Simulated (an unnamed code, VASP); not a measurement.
Ga4SbAs3 in VASP and in the unnamed code

```xyz
8
Lattice="-2.8874 2.8874 0.0000 -2.8857 -5.7731 2.8855 2.8888 2.8888 5.7786" Properties=species:S:1:pos:R:3 pbc="T T T"
Ga    0.0780    0.0780   -0.0764
Ga   -2.8851    0.0023    3.0181
Ga   -0.0238    2.8637    2.9031
Ga   -0.0524   -0.0524    5.7119
Sb   -1.4377   -1.4377    1.4379
As   -4.3308   -1.4434    4.3712
As   -1.4438    1.4436    4.3406
As   -1.4436   -1.4436    7.1735
```

Alike in both runs: task single point; functional PBEsol; k mesh 6 × 6 × 4; occupations gaussian, width 0.1 eV; no spin polarisation.

|  | VASP | unnamed code |
| --- | --- | --- |
| version | VASP 6.6.1 | unnamed code |
| potentials or method | VASP PAW PBE potentials, release 64 (Ga_d, Sb, As) | scalar-relativistic, plane waves, PAW |
| plane-wave cutoff (eV) | 500 | 420 |
| valence electrons in the cell | 72 | 112 |

The unnamed code gave:

```
gap on the k mesh at the Fermi level (eV)                     : 0.09
least direct gap on the mesh (eV)                             : 0.12
pressure (GPa)                                                : 0.0
traceless stress, the component that is largest in VASP (GPa) : -0.05
rms of the force components (eV/Å)                            : 0.005
```

Q: Estimate VASP's values.

A: gap on the k mesh at the Fermi level (eV): 0.09; least direct gap on the mesh (eV): 0.12; pressure (GPa): 0.2; traceless stress, the component that is largest in VASP (GPa): -0.05; rms of the force components (eV/Å): 0.006.

VASP's potentials were made for PBE, not for PBEsol, and the unnamed code warns of the same on its side. Atom by atom the forces differ by 0.001 eV/Å (rms over components). VASP's potentials hold 72 valence electrons a cell and the unnamed code's 112, so a difference there can come from the potentials and not from the codes.

Neither program's run includes spin-orbit coupling.

Run times:

- unnamed code: 13 s of wall time on 4 threads of an Intel Xeon at 2.3 GHz, started by `dft run input.yaml --threads 4 --pin off --max-ram 6144MiB --backend cpu --events-out ev --progress --plain --runs-dir out`.

Each time is that of a single run on a host shared with other jobs, which can slow it. A time includes anything else that the run computed. The unnamed code was a development build. These times show the scale of the cost.
